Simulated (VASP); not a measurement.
The system is CdSiP2.

```
Cd Si P
1.0
    -2.84361    2.84361    5.24856
     2.84361   -2.84361    5.24856
     2.84361    2.84361   -5.24856
Cd Si P
2 2 4
Cartesian
  0.0000 2.8436 2.6243
  0.0000 0.0000 0.0000
  0.0000 0.0000 5.2486
  2.8436 0.0000 2.6243
  1.1552 1.4218 6.5607
  1.4218 -1.1552 3.9364
  1.6884 1.4218 1.3121
  1.4218 3.9989 -1.3121
```

| Property | Result |
| --- | --- |
| Program | VASP 6.6.1 |
| Task | relaxation of cell and atoms |
| Functional | PBE |
| Potentials or basis | VASP PAW PBE potentials, release 64 (Cd, Si, P) |
| Cutoff | 500 eV |
| k mesh | 6 × 6 × 6 |
| Occupations | fermi-dirac, width 0.02 eV |
| Spin | no spin polarisation |

At the start: pressure 1.8 GPa; volume 21.22 Å³/atom.

How do energy, volume and symmetry change on relaxing?

Over 7 steps the energy falls by 2.6 meV/atom and the volume is 21.69 Å³/atom (+2.2 %); space group I-42d (No. 122, to 0.1 Å) before and after.

Step by step:
```
step  energy change (eV)  largest force (eV/Å)  pressure (GPa)  volume (Å³)
   1              0.0000                0.0711            1.78       169.76
   2             -0.0152                0.0208           -0.88       175.61
   3             -0.0209                0.0098            0.00       173.56
   4             -0.0209                0.0086           -0.03       173.64
   5             -0.0209                0.0056            0.01       173.53
   6             -0.0209                0.0053            0.02       173.52
   7             -0.0210                0.0016            0.01       173.54
```

Final structure:
```yaml
crystal:
  lattice:
    - [-2.86440, 2.86440, 5.28766]
    - [2.86440, -2.86440, 5.28766]
    - [2.86440, 2.86440, -5.28766]
  atoms:
    - { symbol: Cd, position: [0.75000, 0.25000, 0.50000] }
    - { symbol: Cd, position: [0.00000, 0.00000, 0.00000] }
    - { symbol: Si, position: [0.50000, 0.50000, 0.00000] }
    - { symbol: Si, position: [0.25000, 0.75000, 0.50000] }
    - { symbol: P, position: [0.87500, 0.82867, 0.45367] }
    - { symbol: P, position: [0.17133, 0.62500, 0.04633] }
    - { symbol: P, position: [0.37500, 0.42133, 0.54633] }
    - { symbol: P, position: [0.57867, 0.12500, 0.95367] }
```

Time and hardware: a run of the PBE cell relaxation behind this (8 atoms in its input) took 6.1 min of wall time on one MPI rank of Intel Xeon 6975P-C (Granite Rapids). The command was `mpirun -np 1 vasp_std > vasp.out`. The host was shared, so the time is rough.
